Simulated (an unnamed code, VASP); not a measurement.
One calculation of Be, two programs

```xyz
2
Lattice="2.2650 0.0000 0.0000 -1.1325 1.9616 0.0000 0.0000 0.0000 3.5607" Properties=species:S:1:pos:R:3 pbc="T T T"
Be    0.0000    1.3077    2.6705
Be    1.1325    0.6539    0.8902
```

Alike in both runs: functional PBE; k mesh 27 × 27 × 16; occupations gaussian, width 0.1 eV; no spin polarisation.

The unnamed code relaxed the structure, and its values are those at the end. VASP's run is a single point on that final structure, the one shown.

```csv
,VASP,unnamed code
version,VASP 6.6.1,unnamed code
potentials or method,"VASP PAW PBE potentials, release 64 (Be)","scalar-relativistic, plane waves, PAW"
plane-wave cutoff (eV),520,420
valence electrons in the cell,4,4
```

|  | VASP | unnamed code | unnamed code less VASP |
| --- | --- | --- | --- |
| gap on the k mesh at the Fermi level (eV) | none | none | - |
| pressure (GPa) | 0.2 | 0.0 | -0.16 |

A gap of «none» marks a metal or a gap that the smearing closes.
